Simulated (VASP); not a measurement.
Runs of VASP 6.6.1 on GdO. The structure is that of space group P-6m2 (No. 187), or close to it. The cells are those of the table. 

```tsv
level	spin	U	cell	k mesh	gap on the mesh (eV)	pressure (GPa)	moment (μB)
PBE	collinear, ferromagnetic start	-	a = 3.113, b = 3.113, c = 3.038 Å, angles 90.0, 90.0, 120.0°, 2 atoms	10 × 10 × 9	none	31.6	7.18
PBE	collinear, ferromagnetic start	-	a = 3.154, b = 3.154, c = 3.078 Å, angles 90.0, 90.0, 120.0°, 2 atoms	10 × 10 × 9	none	(a)	7.31
LDA	collinear, ferromagnetic start	-	a = 3.113, b = 3.113, c = 3.038 Å, angles 90.0, 90.0, 120.0°, 2 atoms	10 × 10 × 9	none	17.5	6.89
LDA+U	collinear, ferromagnetic start	Gd f U = 3.0 eV	a = 3.113, b = 3.113, c = 3.038 Å, angles 90.0, 90.0, 120.0°, 2 atoms	10 × 10 × 9	none	20.0	7.32
PBEsol	collinear, ferromagnetic start	-	a = 3.113, b = 3.113, c = 3.038 Å, angles 90.0, 90.0, 120.0°, 2 atoms	6 × 6 × 5	none	23.5	7.12
LDA+U	collinear, ferromagnetic start	Gd f U = 5.0 eV	a = 3.113, b = 3.113, c = 3.038 Å, angles 90.0, 90.0, 120.0°, 2 atoms	10 × 10 × 9	none	(b)	7.41
PBE	collinear, ferromagnetic start	-	a = 3.092, b = 3.092, c = 3.018 Å, angles 90.0, 90.0, 120.0°, 2 atoms	10 × 10 × 9	none	36.6	7.08
PBE	collinear, ferromagnetic start	-	a = 3.113, b = 3.113, c = 3.038 Å, angles 90.0, 90.0, 120.0°, 2 atoms	6 × 6 × 5	none	33.1	7.47
LDA+U	collinear, ferromagnetic start	Gd f U = 2.0 eV	a = 3.113, b = 3.113, c = 3.038 Å, angles 90.0, 90.0, 120.0°, 2 atoms	10 × 10 × 9	none	19.2	7.21
PBE	collinear, ferromagnetic start	-	a = 3.050, b = 3.050, c = 2.976 Å, angles 90.0, 90.0, 120.0°, 2 atoms	10 × 10 × 9	none	48.4	6.97
PBE	collinear, ferromagnetic start	-	a = 3.174, b = 3.174, c = 3.098 Å, angles 90.0, 90.0, 120.0°, 2 atoms	10 × 10 × 9	none	19.3	7.36
r2SCAN	non-collinear, typed start, SOC	-	a = 3.113, b = 3.113, c = 3.038 Å, angles 90.0, 90.0, 120.0°, 2 atoms	7 × 7 × 7	-	33.5	7.76
```

Alike in all rows: task single point; potentials or basis VASP PAW PBE potentials, release 64 (Gd, O); cutoff (eV) 520; smearing fermi-dirac 0.05 eV.

Fill in the values left out.

(a) 23.1; (b) 21.3.

Caveats: some runs use coarse meshes; a cell with one magnetic atom can't hold antiferromagnetic order, which such compounds often take; spin-orbit coupling is left out, which moves the levels of the heavy elements (some runs); without U or exact exchange the f levels are misplaced, which can close gaps and shift moments and volumes (some runs); the PAW data sets were made with another functional, which shifts forces and pressure a little (some runs).

A k mesh can miss the band edges, and rows without SOC leave out spin-orbit coupling on Gd.

A gap of «none» marks levels without a gap at the run's occupations.

Wall times with 2 atoms in the input: PBEsol single point, 45 s; LDA single point, 87 s; LDA+U single point (3 runs), 75 s to 2 min each; PBE single point (6 runs), 57 s to 2.6 min each; r2SCAN single point with spin-orbit coupling, 33 min. They ran on one MPI rank of various AMD EPYC processors. Launch command of the longest: `mpirun -np 1 vasp_ncl > vasp.out`. The times give a sense of scale, and aren't a controlled comparison. The hosts were shared, so the times are rough.
